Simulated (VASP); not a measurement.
# EuBi (F-43m) in VASP: further runs

Runs on EuBi. Level: PBE. Tasks: single point.

All numbers are computed with VASP 6.6.1; they aren't measurements. Logs are shortened: lines on timing, memory, paths and dates and some standing lists are left out, and cuts for length are marked.

### 1 The cell of the first run

It takes space group F-43m (No. 216, cubic). The conventional cell has a = 6.940 Å, b = 6.940 Å, c = 6.940 Å, α = 90.00°, β = 90.00°, γ = 90.00°. Within 4.0 Å of Eu (site symmetry -43m) lie 4 Bi at 3.01 Å. Bi (site symmetry -43m) has 4 Eu at 3.01 Å within 4.0 Å.

### 2 Single point, PBE, collinear spin, ferromagnetic start

File INCAR:

```
  PREC = Accurate
  ENCUT = 520
  EDIFF = 1E-7
  ISMEAR = 0
  SIGMA = 0.05
  LREAL = False
  LASPH = True
  NELM = 150
  ALGO = Fast
  ISIF = 2
  LWAVE = False
  LCHARG = True
  ISPIN = 2
  MAGMOM = 6 0
  LORBIT = 11
  LMAXMIX = 6
  GGA = PE
  LELF = True
  LVHAR = True
  NBANDS = 27
```

File KPOINTS:

```
Automatic mesh
0
Gamma
  8 8 8
```

File POSCAR:

```
EuBi
1.0
    0.0000000000      3.4700829639      3.4700829639
    3.4700829639      0.0000000000      3.4700829639
    3.4700829639      3.4700829639      0.0000000000
Eu Bi
1 1
Direct
    0.0000000000      0.0000000000      0.0000000000
    0.2500000000      0.2500000000      0.2500000000
```

Potentials or basis: VASP PAW PBE potentials, release 64 (Eu, Bi_d).

Started as:

```sh
> cat potpaw_PBE.64/Eu/POTCAR potpaw_PBE.64/Bi_d/POTCAR > POTCAR
> mpirun -np 1 vasp_std > vasp.out
```

OUTCAR:

```text
PREC = Accurate
   ENCUT = 520
   EDIFF = 1E-7
   ISMEAR = 0
   LREAL = False
   LASPH = True
   NELM = 150
   ISIF = 2
   ISPIN = 2
   LORBIT = 11
   GGA = PE

 ion  position               nearest neighbor table
   1  0.000  0.000  0.000-   2 3.01   2 3.01   2 3.01   2 3.01
   2  0.250  0.250  0.250-   1 3.01   1 3.01   1 3.01   1 3.01

  LATTYP: Found a face centered cubic cell.
 ALAT       =     6.9401659278

  Lattice vectors:

 A1 = (   0.0000000000,   3.4700829639,   3.4700829639)
 A2 = (   3.4700829639,   0.0000000000,   3.4700829639)
 A3 = (   3.4700829639,   3.4700829639,   0.0000000000)

Analysis of symmetry for initial positions (statically):
=====================================================================
 Subroutine PRICEL returns:
 Original cell was already a primitive cell.

 Routine SETGRP: Setting up the symmetry group for a
 face centered cubic supercell.

 Subroutine GETGRP returns: Found 24 space group operations
 (whereof 24 operations were pure point group operations)
 out of a pool of 48 trial point group operations.

The static configuration has the point symmetry T_d .

Analysis of symmetry for dynamics (positions and initial velocities):
=====================================================================
 Subroutine PRICEL returns:
 Original cell was already a primitive cell.

 Routine SETGRP: Setting up the symmetry group for a
 face centered cubic supercell.

 Subroutine GETGRP returns: Found 24 space group operations
 (whereof 24 operations were pure point group operations)
 out of a pool of 48 trial point group operations.

The dynamic configuration has the point symmetry T_d .

Analysis of structural, dynamic, and magnetic symmetry:
=====================================================================
 Subroutine PRICEL returns:
 Original cell was already a primitive cell.

 Routine SETGRP: Setting up the symmetry group for a
 face centered cubic supercell.

 Subroutine GETGRP returns: Found 24 space group operations
 (whereof 24 operations were pure point group operations)
 out of a pool of 48 trial point group operations.

The overall configuration has the point symmetry T_d .

 Subroutine INISYM returns: Found 24 space group operations
 (whereof 24 operations are pure point group operations),
 and found     1 'primitive' translations

----------------------------------------------------------------------------------------

                                     Primitive cell

  volume of cell :      83.5698

  direct lattice vectors                    reciprocal lattice vectors
     0.000000000  3.470082964  3.470082964    -0.144088774  0.144088774  0.144088774
     3.470082964  0.000000000  3.470082964     0.144088774 -0.144088774  0.144088774
     3.470082964  3.470082964  0.000000000     0.144088774  0.144088774 -0.144088774

  length of vectors
     4.907438390  4.907438390  4.907438390     0.249569077  0.249569077  0.249569077

  position of ions in fractional coordinates (direct lattice)
     0.000000000  0.000000000  0.000000000
     0.250000000  0.250000000  0.250000000

  ion indices of the primitive-cell ions
   primitive index   ion index
                 1           1
                 2           2

----------------------------------------------------------------------------------------

 KPOINTS: Automatic mesh

Automatic generation of k-mesh.
 Grid dimensions read from file:
 generate k-points for:    8    8    8

 Generating k-lattice:

  Cartesian coordinates                     Fractional coordinates (reciprocal lattice)
    -0.018011097  0.018011097  0.018011097     0.125000000  0.000000000  0.000000000
     0.018011097 -0.018011097  0.018011097     0.000000000  0.125000000  0.000000000
     0.018011097  0.018011097 -0.018011097     0.000000000  0.000000000  0.125000000

  Length of vectors
     0.031196135  0.031196135  0.031196135

  Shift w.r.t. Gamma in fractional coordinates (k-lattice)
     0.000000000  0.000000000  0.000000000

 Subroutine IBZKPT returns following result:
 ===========================================

 Found     29 irreducible k-points:

 Following reciprocal coordinates:
            Coordinates               Weight
  0.000000  0.000000  0.000000      1.000000
  0.125000  0.000000  0.000000      8.000000
  0.250000  0.000000  0.000000      8.000000
  0.375000  0.000000  0.000000      8.000000
  0.500000  0.000000  0.000000      4.000000
  0.125000  0.125000  0.000000      6.000000
[... 16 lines left out ...]
  0.500000  0.250000  0.125000     48.000000
 -0.375000  0.250000  0.125000     24.000000
 [... further k-points ...]
   k-points           NKPTS =     29   k-points in BZ     NKDIM =     29   number of bands    NBANDS=     27
   number of dos      NEDOS =    301   number of ions     NIONS =      2
   total plane-waves  NPLWV =  46656
   dimension x,y,z NGX =    36 NGY =   36 NGZ =   36
   dimension x,y,z NGXF=    72 NGYF=   72 NGZF=   72
   ions per type =               1   1
   NGX,Y,Z   is equivalent  to a cutoff of  12.20, 12.20, 12.20 a.u.
   NGXF,Y,Z  is equivalent  to a cutoff of  24.39, 24.39, 24.39 a.u.
 SYSTEM =  unknown system
   PREC   = accura    normal or accurate (medium, high low for compatibility)
   ISTART =      0    job   : 0-new  1-cont  2-samecut
   ICHARG =      2    charge: 1-file 2-atom 10-const
   ISPIN  =      2    spin polarized calculation?
   LNONCOLLINEAR =      F non collinear calculations
   LSORBIT =      F    spin-orbit coupling
   LASPH  =      T    aspherical Exc in radial PAW
   ENCUT  =  520.0 eV  38.22 Ry    6.18 a.u.   9.12  9.12  9.12*2*pi/ulx,y,z
   NELM   =    150;   NELMIN=  2; NELMDL= -5     # of ELM steps
   EDIFF  = 0.1E-06   stopping-criterion for ELM
   LREAL  =      F    real-space projection
   EDIFFG = 0.1E-05   stopping-criterion for IOM
   NSW    =      0    number of steps for IOM
   IBRION =     -1    ionic relax: 0-MD 1-quasi-New 2-CG
   NFREE  =      0    steps in history (QN), initial steepest desc. (CG)
   ISIF   =      2    stress and relaxation
   ISYM   =      2    0-nonsym 1-usesym 2-fastsym
   POTIM  = 0.5000    time-step for ionic-motion
   TEBEG  =    0.0;   TEEND  =   0.0 temperature during run
   PSTRESS=    0.0 pullay stress
   NELECT =      32.0000    total number of electrons
   NUPDOWN=      -1.0000    fix difference up-down
   EMIN   =  10.00;   EMAX   =-10.00  energy-range for DOS
   EFERMI =   0.00;   METHOD = LEGACY
   ISMEAR =     0;   SIGMA  =   0.05  broadening in eV -4-tet -1-fermi 0-gaus
   EFERMI_NEDOS =   21; number of points for ismear=-14 and -15
   IALGO  =     68    algorithm
   IMIX   =      4    mixing-type and parameters
     AMIX     =   0.40;   BMIX     =  1.00
     AMIX_MAG =   1.60;   BMIX_MAG =  1.00
  volume/ion in A,a.u.               =      41.78       281.98
  Fermi-wavevector in a.u.,A,eV,Ry     =   1.188799  2.246504 19.228328  1.413242
  Thomas-Fermi vector in A             =   2.324920
   LORBIT       =     11    0 simple, 1 ext, 2 COOP (PROOUT), +10 PAW based schemes
   GGA     = PE    functional components
   LHFCALC =     F    Hartree Fock is set to
   AEXX    =    0.0000 exact exchange contribution
   IVDW    =     0    specifies the selected vdW correction
   LEPSILON=     F    determine dielectric tensor
   LRPA    =     F    only Hartree local field effects (RPA)
 spin polarized calculation
 RMM-DIIS sequential band-by-band and
 Gauss-broadening in eV      SIGMA  =   0.05
  energy-cutoff  :      520.00
  volume of cell :       83.57
 maximum number of plane-waves:      2272
   NGX = 19   NGY = 19   NGZ = 19

 number of electron      31.9999993 magnetization       6.0527031

 Free energy of the ion-electron system (eV)
  ---------------------------------------------------
  ext. energy  EPLUGINS =         0.00000000
  ---------------------------------------------------
  free energy    TOTEN  =       -15.45998354 eV

  energy without entropy =      -15.45402499  energy(sigma->0) =      -15.45700426

 E-fermi :   2.3232     XC(G=0):  -8.5019

 val. band max:        2.3175711432   @ k =  -0.3750   0.5000   0.1250
 cond. band min:       2.3318307903   @ k =   0.3750   0.1250   0.0000
 fundamental gap:      0.0142596471
 Fermi energy:         2.3231819809

 spin component 1

 k-point     1 :       0.0000    0.0000    0.0000
  band No.  band energies     occupation
      1     -38.8152      1.00000
      2     -19.0168      1.00000
      3     -19.0168      1.00000
      4     -19.0168      1.00000
      5     -18.8662      1.00000
      6     -18.8662      1.00000
[... 19 lines left out ...]
     26       9.0607      0.00000
     27      10.5080      0.00000

 k-point     2 :       0.1250    0.0000    0.0000
  band No.  band energies     occupation
      1     -38.8150      1.00000
      2     -19.0130      1.00000
      3     -19.0130      1.00000
      4     -19.0021      1.00000
      5     -18.8663      1.00000
      6     -18.8663      1.00000
[... 19 lines left out ...]
     26       9.3023      0.00000
     27       9.8958      0.00000

 k-point     3 :       0.2500    0.0000    0.0000
  band No.  band energies     occupation
      1     -38.8145      1.00000
      2     -19.0039      1.00000
      3     -19.0039      1.00000
      4     -18.9645      1.00000
      5     -18.8665      1.00000
      6     -18.8665      1.00000
[... 594 lines left out ...]
      1     -38.8138      1.00000
      2     -18.9856      1.00000
      3     -18.9775      1.00000
      4     -18.9164      1.00000
      5     -18.8691      1.00000
      6     -18.8658      1.00000
[... 19 lines left out ...]
     26       8.1600      0.00000
     27       9.8624      0.00000

 k-point    24 :      -0.3750    0.2500    0.1250
  band No.  band energies     occupation
      1     -38.8136      1.00000
      2     -18.9805      1.00000
      3     -18.9756      1.00000
      4     -18.9021      1.00000
      5     -18.8686      1.00000
      6     -18.8666      1.00000
[... 19 lines left out ...]
     26       8.0508      0.00000
     27      11.0294      0.00000

 [... further k-points ...]

 spin component 2

 k-point     1 :       0.0000    0.0000    0.0000
  band No.  band energies     occupation
      1     -35.8589      1.00000
      2     -19.0140      1.00000
      3     -19.0140      1.00000
      4     -19.0140      1.00000
      5     -18.9279      1.00000
      6     -18.9279      1.00000
[... 19 lines left out ...]
     26      23.4118      0.00000
     27      28.6325      0.00000

 k-point     2 :       0.1250    0.0000    0.0000
  band No.  band energies     occupation
      1     -35.8586      1.00000
      2     -19.0120      1.00000
      3     -19.0120      1.00000
      4     -19.0066      1.00000
      5     -18.9279      1.00000
      6     -18.9279      1.00000
[... 19 lines left out ...]
     26      25.5940      0.00000
     27      28.2905      0.00000

 k-point     3 :       0.2500    0.0000    0.0000
  band No.  band energies     occupation
      1     -35.8578      1.00000
      2     -19.0074      1.00000
      3     -19.0074      1.00000
      4     -18.9882      1.00000
      5     -18.9280      1.00000
      6     -18.9280      1.00000
[... 594 lines left out ...]
      1     -35.8567      1.00000
      2     -18.9983      1.00000
      3     -18.9951      1.00000
      4     -18.9654      1.00000
      5     -18.9297      1.00000
      6     -18.9271      1.00000
[... 19 lines left out ...]
     26       8.6583      0.00000
     27      10.8389      0.00000

 k-point    24 :      -0.3750    0.2500    0.1250
  band No.  band energies     occupation
      1     -35.8564      1.00000
      2     -18.9959      1.00000
      3     -18.9941      1.00000
      4     -18.9591      1.00000
      5     -18.9293      1.00000
      6     -18.9275      1.00000
[... 19 lines left out ...]
     26       8.4891      0.00000
     27      11.3718      0.00000

 [... further k-points ...]
[... 5 lines left out ...]
  --------------------------------------------------------------------------------------
  -------------------------------------------------------------------------------------
  Total        3.0232838      3.0232838      3.0232838      0.0000000      0.0000000      0.0000000
  in kB       57.9615427     57.9615427     57.9615427      0.0000000      0.0000000      0.0000000
  external PRESSURE =      57.9615427 kB  Pullay stress =       0.0000000 kB

 VOLUME and BASIS-vectors are now :
 -----------------------------------------------------------------------------
  energy-cutoff  :      520.00
  volume of cell :       83.57
      direct lattice vectors                 reciprocal lattice vectors
     0.000000000  3.470082964  3.470082964    -0.144088774  0.144088774  0.144088774
     3.470082964  0.000000000  3.470082964     0.144088774 -0.144088774  0.144088774
     3.470082964  3.470082964  0.000000000     0.144088774  0.144088774 -0.144088774

 POSITION                                       TOTAL-FORCE (eV/Angst)
 -----------------------------------------------------------------------------------
      0.00000      0.00000      0.00000        -0.000000     -0.000000      0.000000
      1.73504      1.73504      1.73504         0.000000      0.000000     -0.000000
 -----------------------------------------------------------------------------------
    total drift:                                0.000000      0.000000      0.000000

  FREE ENERGIE OF THE ION-ELECTRON SYSTEM (eV)
  ---------------------------------------------------
  free  energy   TOTEN  =       -15.4599835378 eV

  energy  without entropy=      -15.4540249873  energy(sigma->0) =      -15.45700426

 total charge

# of ion       s       p       d       f       tot
--------------------------------------------------
    1        2.063   5.726   0.432   6.511  14.731
    2        1.454   1.765   9.873   0.000  13.092
--------------------------------------------------
tot          3.517   7.490  10.305   6.511  27.823

 magnetization (x)

# of ion       s       p       d       f       tot
--------------------------------------------------
    1       -0.006  -0.128   0.024   6.467   6.356
    2       -0.007  -0.282   0.003   0.000  -0.286
--------------------------------------------------
tot         -0.013  -0.411   0.027   6.467   6.069
```

Wall time 9.6 min (1 thread of Intel Xeon 6975P-C, shared host); peak memory 0.33 GiB.

Results:

```
Free energy                                           : -15.4600 eV
Pressure                                              : 5.8 GPa
Net moment                                            : 6.05 μB per cell
Site moments                                          : Eu +6.36; Bi -0.29 μB
Valence electrons inside the program's atomic spheres : Eu 14.73; Bi 13.09
```

Levels at points of the mesh, in eV from the Fermi level:
Spin up:
```csv
k point,band 16,band 17,band 18,band 19,band 20,band 21,band 22,band 23
"(0.00, 0.00, 0.00)",-0.31,-0.31,-0.16,-0.16,-0.16,2.18,3.12,3.12
"(0.50, 0.00, 0.00)",-0.34,-0.34,-0.31,-0.02,-0.02,3.12,3.41,3.41
"(0.50, 0.50, 0.00)",-0.35,-0.34,-0.33,0.38,0.38,1.47,3.06,3.71
```
Spin down:
```csv
k point,band 11,band 12,band 13,band 14,band 15,band 16
"(0.00, 0.00, 0.00)",-0.66,-0.66,-0.66,1.97,3.72,3.72
"(0.50, 0.00, 0.00)",-1.74,-0.39,-0.39,3.45,3.69,3.81
"(0.50, 0.50, 0.00)",-2.08,0.02,0.02,1.77,3.38,4.18
```

Caveat: spin-orbit coupling is left out, which moves the levels of the heavy elements; without U or exact exchange the f levels are misplaced, which can close gaps and shift moments and volumes. The state reached can hang on the start; a lower one may exist.

### 3 Single point, PBE, collinear spin, ferromagnetic start

This run uses another cell than the first one, of 43.43 Å³/atom, 1.039 times its volume.

File INCAR:

```
PREC = Accurate ; ENCUT = 520
EDIFF = 1E-7 ; ISMEAR = 0
SIGMA = 0.05 ; LREAL = F
LASPH = T ; NELM = 150
ALGO = Fast ; ISIF = 2
LWAVE = F ; LCHARG = F
ISPIN = 2 ; MAGMOM = 7.16 0
LORBIT = 11 ; LMAXMIX = 6
GGA = PE ; NBANDS = 27
```

File KPOINTS:

```
regular mesh
0
Gamma
  8 8 8
```

File POSCAR:

```
EuBi
1.0
    0.0000000000      3.5149781080      3.5149781080
    3.5149781080      0.0000000000      3.5149781080
    3.5149781080      3.5149781080      0.0000000000
Eu Bi
1 1
Direct
    0.0000000000      0.0000000000      0.0000000000
    0.2500000000      0.2500000000      0.2500000000
```

Potentials or basis: VASP PAW PBE potentials, release 64 (Eu, Bi_d).

Started as:

```sh
> cat potpaw_PBE.64/Eu/POTCAR potpaw_PBE.64/Bi_d/POTCAR > POTCAR
> mpirun -np 1 vasp_std > vasp.out
```

Wall time 15 min (1 thread of Intel Xeon 6975P-C, shared host); peak memory 0.38 GiB.

Results (log left out):

```yaml
Free_energy: -15.5646 eV
Pressure: 4.3 GPa
Band_gap_on_the_k_mesh: zero (filled and empty bands overlap)
Net_moment: 6.01 μB per cell
Site_moments: Eu +6.37; Bi -0.30 μB
Valence_electrons_inside_the_program's_atomic_spheres: Eu 14.71; Bi 13.07
```

Levels at points of the mesh, in eV from the Fermi level:
Spin up:
```csv
k point,band 17,band 18,band 19,band 20,band 21,band 22
"(0.00, 0.00, 0.00)",-0.31,-0.15,-0.15,-0.15,2.19,3.10
"(0.50, 0.00, 0.00)",-0.34,-0.31,-0.01,-0.01,3.07,3.37
"(0.50, 0.50, 0.00)",-0.34,-0.33,0.36,0.36,1.58,2.98
```
Spin down:
```
           k point  band 9  band 10  band 11  band 12  band 13  band 14  band 15  band 16  band 17  band 18
(0.00, 0.00, 0.00)  -17.71    -9.94    -0.63    -0.63    -0.63     1.91     3.69     3.69     4.23     4.23
(0.50, 0.00, 0.00)  -17.73    -9.47    -1.71    -0.37    -0.37     3.40     3.70     3.79     3.79     4.24
(0.50, 0.50, 0.00)  -17.77    -9.31    -2.00    -0.02    -0.02     1.80     3.31     4.18     4.18     4.22
```

Caveat: spin-orbit coupling is left out, which moves the levels of the heavy elements; without U or exact exchange the f levels are misplaced, which can close gaps and shift moments and volumes.
